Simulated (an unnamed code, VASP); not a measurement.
One calculation of WC, two programs

Contents of INCAR:

```
SYSTEM = WC
PREC     = Accurate       ! precision mode
ENCUT    = 1300           ! plane-wave cutoff, eV
EDIFF    = 1E-6           ! SCF threshold, eV
ISMEAR   = 0              ! smearing method
SIGMA    = 0.15           ! smearing width, eV
LREAL    = .FALSE.        ! projectors in reciprocal space
LASPH    = .TRUE.         ! aspherical terms in the spheres
NELM     = 120            ! most SCF steps
ALGO     = Normal         ! electronic algorithm
ISIF     = 2              ! what is computed and relaxed
LWAVE    = .FALSE.        ! write WAVECAR
LCHARG   = .TRUE.         ! write CHGCAR
GGA      = PE             ! functional
LELF     = .TRUE.         ! ELF
LVHAR    = .TRUE.       
NBANDS   = 16             ! bands
GGA_COMPAT= .FALSE.
```

The input KPOINTS:

```
regular mesh
0
G
  18 18 16
  0 0 0
```

Contents of POSCAR:

```
WC
1.0
    3.0165214934      0.0000000000      0.0000000000
   -1.5082607467      2.6123842444      0.0000000000
    0.0000000000      0.0000000000      2.7158400000
W C
1 1
Direct
    0.0000000000      0.0000000000      0.0000000000
    0.6666666667      0.3333333333      0.5000000000
```

Input for the unnamed code:

```yaml
crystal:
  lattice:
    - [3.0165214934, 0.0, 0.0]
    - [-1.5082607467, 2.6123842444, 0.0]
    - [0.0, 0.0, 2.71584]
  atoms:
    - { symbol: W, position: [0.0, 0.0, 0.0] }
    - { symbol: C, position: [0.6666666667, 0.3333333333, 0.5] }
basis:
  ecutwfc: 420
kpoints:
  mp_grid: { grid: [18, 18, 16] }
hamiltonian:
  xc: pbe
scf:
  occupations: { method: gaussian, width: 0.15 }
output:
  forces: true
  stress: true
  eigenvalues: true
```

Change from the starting cell: strain +0.040 along x and y, -0.040 along z, atoms carried along.

Alike in both runs: task single point; functional PBE; k mesh 18 × 18 × 16; occupations gaussian, width 0.15 eV; no spin polarisation.

```csv
,VASP,unnamed code
version,VASP 6.6.1,unnamed code
potentials or method,"VASP PAW PBE potentials, release 64 (W_sv, C_h)","scalar-relativistic, plane waves, PAW"
plane-wave cutoff (eV),1300,420
valence electrons in the cell,18,18
```

```tsv
	VASP	unnamed code	unnamed code less VASP
gap on the k mesh at the Fermi level (eV)	none	none	-
pressure (GPa)	-0.2	-1.1	-0.99
traceless stress, the component that is largest in VASP (GPa)	36.45	36.16	-0.286
```

A gap of «none» marks a metal or a gap that the smearing closes.

Neither program's run includes spin-orbit coupling.

Run times:

- unnamed code: 2.3 s of wall time on 1 thread of an AMD EPYC 9R45 (Zen 5), started by `dft run input.yaml --threads 1 --pin off --max-ram 2560MiB --backend cpu --events-out ev --progress --plain --runs-dir out`.

Each run was timed once on a host shared with other jobs, which can slow it. A run may also have computed things that aren't shown. The unnamed code was a development build.
